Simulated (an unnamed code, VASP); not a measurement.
# N in VASP and in the unnamed code

INCAR

```
SYSTEM = N
PREC = Accurate
ENCUT = 520
EDIFF = 1E-6
ISMEAR = 0
SIGMA = 0.15
LREAL = .FALSE.
LASPH = .TRUE.
NELM = 80
ALGO = Normal
ISIF = 2
LWAVE = .FALSE.
LCHARG = .TRUE.
LELF = .TRUE.
LVHAR = .TRUE.
NBANDS = 12
```

The input KPOINTS:

```
Automatic mesh
0
G
  15 15 8
  0 0 0
```

POSCAR

```
N
1.0
    3.4838415837      0.0000000000      0.0000000000
   -1.7419207918      3.0170953142      0.0000000000
    0.0000000000      0.0000000000      6.3612000000
N
2
Direct
    0.3333333333      0.6666666667      0.2500000000
    0.6666666667      0.3333333333      0.7500000000
```

Input for the unnamed code:

```yaml
crystal:
  lattice:
    - [3.4838415837, 0.0, 0.0]
    - [-1.7419207918, 3.0170953142, 0.0]
    - [0.0, 0.0, 6.3612]
  atoms:
    - { symbol: "N", position: [0.3333333333, 0.6666666667, 0.25] }
    - { symbol: "N", position: [0.6666666667, 0.3333333333, 0.75] }
basis:
  ecutwfc: 420
kpoints:
  mp_grid: { grid: [15, 15, 8] }
hamiltonian:
  xc: lda
scf:
  occupations: { method: gaussian, width: 0.15 }
output:
  forces: true
  stress: true
  eigenvalues: true
```

Change from the starting cell: strain -0.040 along x and y, +0.080 along z, atoms carried along.

Alike in both runs: task single point; functional LDA; k mesh 15 × 15 × 8; occupations gaussian, width 0.15 eV; no spin polarisation.

|  | VASP | unnamed code |
| --- | --- | --- |
| version | VASP 6.6.1 | unnamed code |
| potentials or method | VASP PAW LDA potentials, release 64 (N) | scalar-relativistic, plane waves, PAW |
| plane-wave cutoff (eV) | 520 | 420 |
| valence electrons in the cell | 10 | 10 |

```tsv
	VASP	unnamed code	unnamed code less VASP
gap on the k mesh at the Fermi level (eV)	none	none	-
pressure (GPa)	-8.6	-8.5	+0.09
traceless stress, the component that is largest in VASP (GPa)	2.24	2.19	-0.044
```

LDA's correlation is that of Perdew and Zunger in VASP and of Perdew and Wang (1992) in the unnamed code. A gap of «none» marks a metal or a gap that the smearing closes.
